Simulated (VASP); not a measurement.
# BeZnSe (P3m1) in VASP: relaxation of cell and atoms with PBE

Aim: the relaxation of cell and atoms of BeZnSe with PBE.

Everything below comes from runs of VASP 6.6.1. Logs are shortened: lines on timing, memory, paths and dates and some standing lists are left out, and cuts for length are marked.

## (1) The cell of the first run

Symmetry: P3m1, No. 156, trigonal system. The conventional cell has a = 3.395 Å, b = 3.395 Å, c = 4.347 Å, α = 90.00°, β = 90.00°, γ = 120.00°. Within 3.1 Å of Be (site symmetry 3m) lie 3 Se at 2.30 Å and 6 Zn at 2.83 to 3.02 Å. Zn (site symmetry 3m) has 3 Se at 2.24 Å and 6 Be at 2.83 to 3.02 Å within 3.1 Å. Within 3.0 Å of Se (site symmetry 3m) lie 3 Zn at 2.24 Å and 3 Be at 2.30 Å.

The cell was generated, and may not be a known phase.

## (2) Relaxation of cell and atoms, PBE

File INCAR:

```
SYSTEM = BeZnSe
ALGO = Normal
EDIFF = 1E-7
EDIFFG = -0.08
ENCUT = 600
GGA = PE
GGA_COMPAT = .FALSE.
IBRION = 2
ISIF = 3
ISMEAR = 0
LASPH = .TRUE.
LCHARG = .FALSE.
LREAL = .FALSE.
LWAVE = .FALSE.
NELM = 120
NELMIN = 4
NSW = 36
PREC = Accurate
SIGMA = 0.2
```

File KPOINTS:

```
k-points
0
G
  7 7 5
  0 0 0
```

File POSCAR:

```
BeZnSe
1.0
    3.3947766400      0.0000000000      0.0000000000
   -1.6973883200      2.9399628100      0.0000000000
    0.0000000000      0.0000000000      4.3468424900
Be Zn Se
1 1 1
Direct
    0.0000000000      0.0000000000      0.7305488000
    0.6666666700      0.3333333300      0.2605405700
    0.3333333300      0.6666666700      0.0089106300
```

Potentials or basis: VASP PAW PBE potentials, release 64 (Be, Zn, Se).

The run is started by

```console
cat potpaw_PBE.64/Be/POTCAR potpaw_PBE.64/Zn/POTCAR potpaw_PBE.64/Se/POTCAR > POTCAR
mpirun -np 1 vasp_std > vasp.out
```

OUTCAR:

```text
SYSTEM = BeZnSe
   EDIFF = 1E-7
   EDIFFG = -0.08
   ENCUT = 600
   GGA = PE
   IBRION = 2
   ISIF = 3
   ISMEAR = 0
   LASPH = .TRUE.
   LREAL = .FALSE.
   NELM = 120
   NELMIN = 4
   NSW = 36
   PREC = Accurate

 ion  position               nearest neighbor table
   1  0.000  0.000  0.731-   3 2.30   3 2.30   3 2.30
   2  0.667  0.333  0.261-   3 2.24   3 2.24   3 2.24
   3  0.333  0.667  0.009-   2 2.24   2 2.24   2 2.24   1 2.30   1 2.30   1 2.30

  LATTYP: Found a hexagonal cell.
 ALAT       =     3.3947766400
 C/A-ratio  =     1.2804502184

  Lattice vectors:

 A1 = (   3.3947766400,   0.0000000000,   0.0000000000)
 A2 = (  -1.6973883200,   2.9399628100,   0.0000000000)
 A3 = (   0.0000000000,   0.0000000000,   4.3468424900)

Analysis of symmetry for initial positions (statically):
=====================================================================
 Subroutine PRICEL returns:
 Original cell was already a primitive cell.

 Routine SETGRP: Setting up the symmetry group for a
 hexagonal supercell.

 Subroutine GETGRP returns: Found  6 space group operations
 (whereof  6 operations were pure point group operations)
 out of a pool of 24 trial point group operations.

The static configuration has the point symmetry C_3v.

Analysis of symmetry for dynamics (positions and initial velocities):
=====================================================================
 Subroutine PRICEL returns:
 Original cell was already a primitive cell.

 Routine SETGRP: Setting up the symmetry group for a
 hexagonal supercell.

 Subroutine GETGRP returns: Found  6 space group operations
 (whereof  6 operations were pure point group operations)
 out of a pool of 24 trial point group operations.

The dynamic configuration has the point symmetry C_3v.

 Subroutine INISYM returns: Found  6 space group operations
 (whereof  6 operations are pure point group operations),
 and found     1 'primitive' translations

----------------------------------------------------------------------------------------

                                     Primitive cell

  volume of cell :      43.3837

  direct lattice vectors                    reciprocal lattice vectors
     3.394776640  0.000000000  0.000000000     0.294570190  0.170070179  0.000000000
    -1.697388320  2.939962810  0.000000000     0.000000000  0.340140357  0.000000000
     0.000000000  0.000000000  4.346842490     0.000000000  0.000000000  0.230052044

  length of vectors
     3.394776640  3.394776640  4.346842490     0.340140357  0.340140357  0.230052044

  position of ions in fractional coordinates (direct lattice)
     0.000000000  0.000000000  0.730548800
     0.666666670  0.333333330  0.260540570
[... 71 lines left out ...]
   ISTART =      0    job   : 0-new  1-cont  2-samecut
   ICHARG =      2    charge: 1-file 2-atom 10-const
   ISPIN  =      1    spin polarized calculation?
   LNONCOLLINEAR =      F non collinear calculations
   LSORBIT =      F    spin-orbit coupling
   LASPH  =      T    aspherical Exc in radial PAW
   ENCUT  =  600.0 eV  44.10 Ry    6.64 a.u.   6.78  6.78  8.68*2*pi/ulx,y,z
   NELM   =    120;   NELMIN=  4; NELMDL= -5     # of ELM steps
   EDIFF  = 0.1E-06   stopping-criterion for ELM
   LREAL  =      F    real-space projection
   EDIFFG = -.8E-01   stopping-criterion for IOM
   NSW    =     36    number of steps for IOM
   IBRION =      2    ionic relax: 0-MD 1-quasi-New 2-CG
   NFREE  =      1    steps in history (QN), initial steepest desc. (CG)
   ISIF   =      3    stress and relaxation
   ISYM   =      2    0-nonsym 1-usesym 2-fastsym
   POTIM  = 0.5000    time-step for ionic-motion
   TEBEG  =    0.0;   TEEND  =   0.0 temperature during run
   PSTRESS=    0.0 pullay stress
   NELECT =      20.0000    total number of electrons
   NUPDOWN=      -1.0000    fix difference up-down
   EMIN   =  10.00;   EMAX   =-10.00  energy-range for DOS
   EFERMI =   0.00;   METHOD = LEGACY
   ISMEAR =     0;   SIGMA  =   0.20  broadening in eV -4-tet -1-fermi 0-gaus
   EFERMI_NEDOS =   21; number of points for ismear=-14 and -15
   IALGO  =     38    algorithm
   IMIX   =      4    mixing-type and parameters
     AMIX     =   0.40;   BMIX     =  1.00
     AMIX_MAG =   1.60;   BMIX_MAG =  1.00
  volume/ion in A,a.u.               =      14.46        97.59
  Fermi-wavevector in a.u.,A,eV,Ry     =   1.264666  2.389872 21.760888  1.599380
  Thomas-Fermi vector in A             =   2.397959
   LORBIT       =      0    0 simple, 1 ext, 2 COOP (PROOUT), +10 PAW based schemes
   GGA     = PE    functional components
   LHFCALC =     F    Hartree Fock is set to
   AEXX    =    0.0000 exact exchange contribution
   IVDW    =     0    specifies the selected vdW correction
   LEPSILON=     F    determine dielectric tensor
   LRPA    =     F    only Hartree local field effects (RPA)
 conjugate gradient relaxation of ions
 non-spin polarized calculation
 Gauss-broadening in eV      SIGMA  =   0.20
  energy-cutoff  :      600.00
  volume of cell :       43.38
 maximum number of plane-waves:      1464
 NGX is ok and might be reduce to    28
   NGX = 13   NGY = 13   NGZ = 17

--------------------------------------- Ionic step        1  -------------------------------------------

 number of electron      19.9999996 magnetization

 Free energy of the ion-electron system (eV)
  ---------------------------------------------------
  ext. energy  EPLUGINS =         0.00000000
  ---------------------------------------------------
  free energy    TOTEN  =        -6.60303816 eV

  energy without entropy =       -6.58408345  energy(sigma->0) =       -6.59356081

 E-fermi :   5.9913     XC(G=0): -10.7633

 val. band max:        5.9874281161   @ k =   0.4286  -0.0000   0.2000
 cond. band min:       6.0602768337   @ k =   0.4286  -0.0000   0.0000
 fundamental gap:      0.0728487176
 Fermi energy:         5.9912721810
[... 920 lines left out ...]
      3      -3.1121      2.00000
      4      -3.0744      2.00000
      5      -3.0418      2.00000
      6      -2.9501      2.00000
      7      -2.4575      2.00000
      8      -0.9915      2.00000
      9       1.6067      2.00000
     10       3.3775      1.99307
     11       5.7031      0.00000
     12       7.4139      0.00000
     13       8.6222      0.00000
     14       9.7268      0.00000

 [... further k-points ...]

[... ionic steps 4 to 8 ...]

--------------------------------------- Ionic step        9  -------------------------------------------

 number of electron      20.0000003 magnetization

------------------------ aborting loop because EDIFF is reached ----------------------------------------
[... 69 lines left out ...]
--------------------------------------- Ionic step       11  -------------------------------------------

 number of electron      20.0000000 magnetization

 Free energy of the ion-electron system (eV)
  ---------------------------------------------------
  ext. energy  EPLUGINS =         0.00000000
  ---------------------------------------------------
  free energy    TOTEN  =        -8.62166866 eV

  energy without entropy =       -8.60631342  energy(sigma->0) =       -8.61399104

 E-fermi :   3.4268     XC(G=0):  -9.9398

 val. band max:        3.3592437760   @ k =   0.4286   0.1429   0.0000
 cond. band min:       3.4521016195   @ k =   0.1429   0.1429   0.4000
 fundamental gap:      0.0928578434
 Fermi energy:         3.4268130904
[... 438 lines left out ...]
  FREE ENERGIE OF THE ION-ELECTRON SYSTEM (eV)
  ---------------------------------------------------
  free  energy   TOTEN  =        -8.6216686634 eV

  energy  without entropy=       -8.6063134240  energy(sigma->0) =       -8.61399104

 reached required accuracy - stopping structural energy minimisation
```

OSZICAR:

```text
N       E                     dE             d eps       ncg     rms          rms(c)
DAV:   1     0.994058832988E+02    0.99406E+02   -0.10621E+04   896   0.184E+03
DAV:   2    -0.761751637292E-01   -0.99482E+02   -0.96998E+02   944   0.309E+02
DAV:   3    -0.686003588259E+01   -0.67839E+01   -0.67454E+01  1154   0.813E+01
DAV:   4    -0.693185313153E+01   -0.71817E-01   -0.71763E-01  1028   0.835E+00
[... 121 lines left out ...]
DAV:   4    -0.862167505272E+01    0.12361E-03   -0.11954E-04  1156   0.118E-01    0.213E-02
DAV:   5    -0.862166834665E+01    0.67061E-05   -0.14659E-05  1318   0.563E-02    0.812E-03
DAV:   6    -0.862166830663E+01    0.40013E-07   -0.34029E-06  1070   0.199E-02    0.286E-03
DAV:   7    -0.862166860222E+01   -0.29558E-06   -0.14242E-07   606   0.517E-03    0.618E-04
DAV:   8    -0.862166866341E+01   -0.61195E-07   -0.66932E-08   466   0.289E-03
  11 F= -.86216687E+01 E0= -.86139910E+01  d E =-.277934E-02
```

CONTCAR:

```text
BeZnSe
   1.00000000000000
     3.5190839018846622   -0.0000000000000000   -0.0000000000000000
    -1.7595419509423311    3.0476160566463930    0.0000000000000000
    -0.0000000000000000    0.0000000000000000    4.8884566359382084
  Be              Zn              Se
     1     1     1
Direct
     0.0000000000000000    0.0000000000000000    0.7240097276232380
     0.6666666699999979    0.3333333300000021    0.3713794062001476
     0.3333333300000021    0.6666666699999979    0.9046108661766217

  0.00000000E+00  0.00000000E+00  0.00000000E+00
  0.00000000E+00  0.00000000E+00  0.00000000E+00
  0.00000000E+00  0.00000000E+00  0.00000000E+00
```

Run time: 4.4 min. Hardware: 1 thread of Intel Xeon (Emerald Rapids), shared host; peak memory 0.2 GiB.

Results:

* Free energy: -8.6217 eV
* Relaxed volume: 17.48 Å³/atom
* Relaxed cell: a = 3.519 Å, b = 3.519 Å, c = 4.888 Å, α = 90.00°, β = 90.00°, γ = 120.00°
* Space group after relaxing (to 0.1 Å): P3m1 (No. 156)
* Energy gained by relaxing: 672.9 meV/atom
* Ionic steps: 11
* Pressure after relaxing: 0.2 GPa
* Largest force after relaxing: 0.034 eV/Å
* Band gap on the k mesh: zero (bands 10 and 11 overlap by 0.35 eV)

Forces in eV/Å, atoms in the order of the input:
```
Be   0.000  0.000  0.005
Zn   0.000  0.000 -0.034
Se   0.000  0.000  0.029
```

The path:
| step | energy change (eV) | largest force (eV/Å) | pressure (GPa) | volume (Å³) |
| --- | --- | --- | --- | --- |
| 1 | 0.0000 | 5.1590 | 26.11 | 43.38 |
| 2 | -1.3981 | 1.1737 | -7.53 | 59.91 |
| 3 | -1.4658 | 1.3606 | -4.22 | 55.60 |
| 4 | -1.7123 | 1.1164 | -2.64 | 53.07 |
| 5 | -1.9442 | 0.4681 | 3.24 | 48.49 |
| 6 | -1.9444 | 0.4289 | 3.83 | 48.18 |
| 7 | -2.0072 | 0.1091 | 1.24 | 50.51 |
| 8 | -2.0158 | 0.1582 | 0.03 | 52.12 |
| 9 | -2.0159 | 0.1505 | 0.09 | 52.01 |
| 10 | -2.0178 | 0.0807 | 0.13 | 52.21 |
| 11 | -2.0186 | 0.0336 | 0.18 | 52.43 |

Final structure:
```xyz
3
Lattice="3.5191 0.0000 0.0000 -1.7595 3.0476 0.0000 0.0000 0.0000 4.8885" Properties=species:S:1:pos:R:3 pbc="T T T"
Be    0.0000    0.0000    3.5393
Zn    1.7595    1.0159    1.8155
Se    0.0000    2.0317    4.4222
```

Caveat: the volume moved by over 15 % at a fixed basis, so the end points are rough; semilocal functionals underestimate gaps, and a narrow one can read as zero; the relaxation stopped at a loose force limit of 0.08 eV/Å, so its end isn't a converged minimum.

The gap in the log of VASP goes by the Fermi energy; the results here count the filled bands.